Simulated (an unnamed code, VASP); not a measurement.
# Two plane-wave programs on GaN

The input POSCAR:

```
GaN
1.0
    1.1924030783      2.9810076958      2.9810076958
    2.9810076958      1.1924030783      2.9810076958
    2.9810076958      2.9810076958      1.1924030783
Ga N
1 1
Direct
    0.0000000000      0.0000000000      0.0000000000
    0.7500000000      0.7500000000      0.7500000000
```

Contents of INCAR.step1:

```
ALGO = Normal
EDIFF = 1E-4
ENCUT = 520
GGA = PE
ISMEAR = 0
LASPH = T
LCHARG = F
LREAL = F
LWAVE = T
NBANDS = 16
NELM = 100
PREC = Accurate
SIGMA = 0.05
```

File INCAR.step2:

```
ALGO = Normal
EDIFF = 1E-6
ENCUT = 520
ISIF = 2
ISMEAR = 0
ISTART = 1
LASPH = T
LCHARG = F
LMIXTAU = T
LREAL = F
LWAVE = F
METAGGA = R2SCAN
NBANDS = 16
NELM = 100
PREC = Accurate
SIGMA = 0.05
```

KPOINTS

```
k-points
0
Gamma
  12 12 12
```

Input for the unnamed code:

```yaml
crystal:
  lattice:
    - [1.1924030783, 2.9810076958, 2.9810076958]
    - [2.9810076958, 1.1924030783, 2.9810076958]
    - [2.9810076958, 2.9810076958, 1.1924030783]
  atoms:
    - { symbol: Ga, position: [0.0, 0.0, 0.0] }
    - { symbol: "N", position: [0.75, 0.75, 0.75] }
basis:
  ecutwfc: 500
kpoints:
  mp_grid: { grid: [12, 12, 12] }
hamiltonian:
  xc: r2scan
scf:
  occupations: { method: gaussian, width: 0.05 }
output:
  forces: true
  stress: true
  eigenvalues: true
```

Alike in both runs: task single point; functional r2SCAN; k mesh 12 × 12 × 12; occupations gaussian, width 0.05 eV; no spin polarisation.

```csv
,VASP,unnamed code
version,VASP 6.6.1,unnamed code
potentials or method,"VASP PAW PBE potentials, release 64 (Ga_d, N), cutoff 520 eV","scalar-relativistic, plane waves, PAW"
valence electrons in the cell,18,18
```

|  | VASP | unnamed code | unnamed code less VASP |
| --- | --- | --- | --- |
| gap on the k mesh at the Fermi level (eV) | none | none | - |
| rms of the force components (eV/Å) | 1.382 | 1.254 | -0.1276 |

VASP's potentials were made for PBE, not for r2SCAN. Atom by atom the forces differ by 0.128 eV/Å (rms over components). A gap of «none» marks a metal or a gap that the smearing closes. The functional is the same, so the differences come from potentials, cutoffs and numerics.

Time and hardware:

|  | unnamed code | VASP |
| --- | --- | --- |
| wall time | 25 s | not given |
| run on | 1 thread | 1 core |
| processor | Intel Xeon at 2.5 GHz (Skylake/Cascade Lake) | Intel Xeon Platinum 8559C (Emerald Rapids) |
| launch command | `dft run input.yaml --threads 1 --pin off --max-ram 2560MiB --backend cpu --events-out ev --progress --plain --runs-dir out` | `mpirun -np 1 vasp_std > vasp.out` |

Each time is that of a single run on a host shared with other jobs, which can slow it. A time includes anything else that the run computed. The unnamed code was a development build. These times show the scale of the cost.
